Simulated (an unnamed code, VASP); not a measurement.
**Ga3BAs2 in VASP and in the unnamed code**

The input INCAR:

```
  PREC = Accurate
  ENCUT = 600
  EDIFF = 1E-6
  ISMEAR = 0
  SIGMA = 0.1
  LREAL = F
  LASPH = T
  NELM = 100
  ALGO = Normal
  ISIF = 3
  LWAVE = F
  LCHARG = F
  GGA = PE
  IBRION = 2
  NSW = 90
  EDIFFG = -0.04
```

KPOINTS

```
Automatic mesh
0
Gamma
  6 6 6
```

The input POSCAR:

```
Ga3BAs2
1.0
   -1.8390300182      3.7018581006      3.9453441887
    1.8390300182     -3.7018581006      3.9453441887
    1.8390300182      3.7018581006     -3.9453441887
Ga B As
3 1 2
Direct
    0.7669857516      0.2669857516      0.5000000000
    0.2330142484      0.7330142484      0.5000000000
    0.0000000000      0.0000000000      0.0000000000
    0.5000000000      0.0000000000      0.5000000000
    0.7139717616      0.5000000000      0.2139717616
    0.2860282384      0.5000000000      0.7860282384
```

Input for the unnamed code:

```yaml
crystal:
  lattice:
    - [-1.8390300182, 3.7018581006, 3.9453441887]
    - [1.8390300182, -3.7018581006, 3.9453441887]
    - [1.8390300182, 3.7018581006, -3.9453441887]
  atoms:
    - { symbol: Ga, position: [0.7669857516, 0.2669857516, 0.5] }
    - { symbol: Ga, position: [0.2330142484, 0.7330142484, 0.5] }
    - { symbol: Ga, position: [0.0, 0.0, 0.0] }
    - { symbol: B, position: [0.5, 0.0, 0.5] }
    - { symbol: As, position: [0.7139717616, 0.5, 0.2139717616] }
    - { symbol: As, position: [0.2860282384, 0.5, 0.7860282384] }
basis:
  ecutwfc: 420
kpoints:
  mp_grid: { grid: [6, 6, 6] }
hamiltonian:
  xc: pbe
scf:
  occupations: { method: gaussian, width: 0.1 }
  lower_state_search: "off"
output:
  forces: true
  stress: true
  eigenvalues: true
relax:
  adjacent_minimum: "off"
  f_tol: 0.04
  max_steps: 70
  cell: { stress_tol: 0.4 }
```

Alike in both runs: task relaxation of cell and atoms; functional PBE; k mesh 6 × 6 × 6; occupations gaussian, width 0.1 eV; no spin polarisation.

|  | VASP | unnamed code |
| --- | --- | --- |
| version | VASP 6.6.1 | unnamed code |
| potentials or method | VASP PAW PBE potentials, release 64 (Ga_d, B, As) | scalar-relativistic, plane waves, PAW |
| plane-wave cutoff (eV) | 600 | 420 |
| valence electrons in the cell | 52 | 72 |

```csv
,VASP,unnamed code,unnamed code less VASP
"gap on the k mesh at the Fermi level, each at its own relaxed structure (eV)",none,none,-
relaxed volume (Å³/atom),18.15,18.03,-0.124
relaxed length of the cell vector where the two differ most in proportion (Å),5.745,5.720,-0.0250
```

A gap of «none» marks a metal or a gap that the smearing closes. VASP's potentials hold 52 valence electrons a cell and the unnamed code's 72, so a difference there can come from the potentials and not from the codes.

How long it took:

|  | VASP | unnamed code |
| --- | --- | --- |
| wall time | not given | 69 s |
| run on | 1 core | 1 thread |
| processor | AMD EPYC 9R45 (Zen 5) | Intel Xeon at 2.7 GHz |
| launch command | `mpirun -np 1 vasp_std > vasp.out` | `dft run input.yaml --threads 1 --pin off --max-ram 2560MiB --backend cpu --events-out ev --progress --plain --runs-dir out` |

Each run was timed once on a host shared with other jobs, which can slow it. The unnamed code's time covers its whole relaxation, of 5 steps. The unnamed code was a development build.
